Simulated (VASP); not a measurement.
Rb3AlC2: relaxation of cell and atoms with PBE

Rb3AlC2:

```xyz
6
Lattice="6.5852 0.0000 0.0000 -3.2926 5.7030 0.0000 0.0000 0.0000 4.0098" Properties=species:S:1:pos:R:3 pbc="T T T"
Rb    3.2926    0.0000    2.0049
Rb    1.6463    2.8515    2.0049
Rb   -1.6463    2.8515    2.0049
Al    0.0000    0.0000    0.0000
C     0.0000    3.8020    0.0000
C     3.2926    1.9010    0.0000
```

```yaml
Program: VASP 6.6.1
Task: relaxation of cell and atoms
Functional: PBE
Potentials_or_basis: VASP PAW PBE potentials, release 64 (Rb_sv, Al, C)
Cutoff: 600 eV
k_mesh: 3 × 3 × 4
Occupations: gaussian, width 0.1 eV
Spin: collinear spin
Starting_moments: "[0.0, 0.0, 0.0, -0.26, 1.99, 1.99] μB"
Dipole_correction: no
Further_INCAR_settings: ALGO = Normal; EDIFF = 1e-06; IBRION = 2; EDIFFG = -0.04; NSW = 90; ISIF = 3
```

```yaml
Relaxed_volume: 38.17 Å³/atom
Relaxed_cell: a = 8.148 Å, b = 8.148 Å, c = 3.983 Å, α = 90.00°, β = 90.00°, γ = 120.00°
Space_group_after_relaxing_to_0.1_Å: P6/mmm (No. 191)
Energy_gained_by_relaxing: 264.7 meV/atom
Ionic_steps: 8
Pressure_after_relaxing: -0.1 GPa
Net_moment: 4.50 μB per cell
Site_moments: Rb +0.05; Al -0.09; C +1.13 μB
Valence_electrons_inside_the_program's_atomic_spheres: Rb 7.32; Al 0.73; C 2.13
```

Step by step:
```csv
step,energy change (eV),largest force (eV/Å),pressure (GPa),volume (Å³)
1,0.0000,0.0000,8.70,150.59
2,-1.0264,0.0000,2.54,182.27
3,-1.2013,0.0000,0.74,200.78
4,-1.2210,0.0000,0.18,208.93
5,-1.2218,0.0000,0.07,210.74
6,-1.3478,0.0000,0.06,214.74
7,-1.5695,0.0000,-0.01,225.35
8,-1.5882,0.0000,-0.08,228.99
```

Final structure:
```xyz
6
Lattice="8.1477 0.0000 0.0000 -4.0739 7.0561 0.0000 0.0000 0.0000 3.9830" Properties=species:S:1:pos:R:3 pbc="T T T"
Rb    4.0739    0.0000    1.9915
Rb    2.0369    3.5281    1.9915
Rb   -2.0369    3.5281    1.9915
Al   -4.0739    7.0561    0.0000
C     0.0000    4.7041    3.9830
C     4.0739    2.3520    0.0000
```

Levels at points of the mesh, in eV from the Fermi level:
Spin up:
```csv
k point,band 18,band 19,band 20,band 21,band 22,band 23,band 24,band 25
"(0.00, 0.00, 0.00)",-1.21,-1.07,-1.07,-0.68,0.90,0.90,2.50,3.97
"(0.00, 0.00, 0.50)",-1.59,-1.21,-0.99,-0.99,-0.53,1.64,1.64,3.97
```
Spin down:
| k point | band 13 | band 14 | band 15 | band 16 | band 17 | band 18 | band 19 | band 20 | band 21 | band 22 |
| --- | --- | --- | --- | --- | --- | --- | --- | --- | --- | --- |
| (0.00, 0.00, 0.00) | -6.84 | -6.06 | -4.79 | -0.25 | -0.25 | 0.09 | 0.09 | 1.51 | 1.91 | 1.91 |
| (0.00, 0.00, 0.50) | -6.57 | -6.07 | -3.64 | -0.91 | -0.03 | 0.09 | 0.09 | 1.44 | 1.50 | 1.50 |

It took 8.8 min on 1 thread of Intel Xeon 8481C, on a shared host, peak memory 0.4 GiB.

Caveat: the k points lie up to 0.39 Å⁻¹ apart in the final cell; the volume moved by over 15 % at a fixed basis, so the end points are rough.
